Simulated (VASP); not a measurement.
# Ge8Mo3W: single point with PBE

The system is Ge8Mo3W.

```
CELL_PARAMETERS angstrom
4.71854 0.00000 0.00000
0.00000 4.71854 0.00000
0.00000 0.00000 8.29571
ATOMIC_POSITIONS crystal
Ge 0.00000 0.50000 0.66259
Ge 0.00000 0.00000 0.16170
Ge 0.50000 0.50000 0.16208
Ge 0.50000 0.00000 0.66259
Ge 0.00000 0.50000 0.33741
Ge 0.00000 0.00000 0.83830
Ge 0.50000 0.50000 0.83792
Ge 0.50000 0.00000 0.33741
Mo 0.00000 0.50000 0.00000
Mo 0.50000 0.50000 0.50000
Mo 0.50000 0.00000 0.00000
W 0.00000 0.00000 0.50000
```

```
Program             : VASP 6.6.1
Task                : single point
Functional          : PBE
Potentials or basis : VASP PAW PBE potentials, release 64 (Ge_d, Mo_sv, W_sv)
Cutoff              : 520 eV
k mesh              : 4 × 4 × 2
Occupations         : gaussian, width 0.1 eV
Spin                : no spin polarisation
```

| Property | Result |
| --- | --- |
| Pressure | 0.4 GPa |
| Largest force | 0.006 eV/Å |
| Band gap on the k mesh | zero (bands 84 and 85 overlap by 0.09 eV) |

Forces in eV/Å, atoms in the order of the input:
```
Ge   0.000  0.000  0.005
Ge   0.000  0.000  0.005
Ge   0.000  0.000  0.006
Ge   0.000  0.000  0.005
Ge   0.000  0.000 -0.005
Ge   0.000  0.000 -0.005
Ge   0.000  0.000 -0.006
Ge   0.000  0.000 -0.005
Mo   0.000  0.000  0.000
Mo   0.000  0.000  0.000
Mo   0.000  0.000  0.000
W    0.000  0.000  0.000
```

Levels at points of the mesh, in eV from the Fermi level:
```csv
k point,band 81,band 82,band 83,band 84,band 85,band 86,band 87,band 88
"(0.00, 0.00, 0.00)",-0.38,-0.38,-0.26,-0.26,0.50,0.66,1.92,2.10
"(0.50, 0.00, 0.00)",-1.42,-1.33,-0.51,-0.42,0.48,0.62,1.31,1.48
"(0.50, 0.50, 0.00)",-0.17,-0.16,-0.09,-0.09,1.75,1.75,1.90,2.01
"(0.00, 0.00, 0.50)",-1.68,-1.68,-0.20,-0.16,0.51,0.66,0.71,0.86
"(0.50, 0.00, 0.50)",-1.66,-1.65,-1.65,-1.64,1.38,1.41,1.47,1.51
"(0.50, 0.50, 0.50)",-0.03,-0.02,0.06,0.06,1.88,1.88,1.92,2.14
```

Run time: 4.2 min on 1 thread of Intel(R) Xeon(R) Platinum 8375C CPU @ 2.90GHz (Ice Lake), on a shared host, peak memory 0.37 GiB.

Caveat: the k points lie up to 0.38 Å⁻¹ apart; spin-orbit coupling is left out, which moves the levels of the heavy elements.
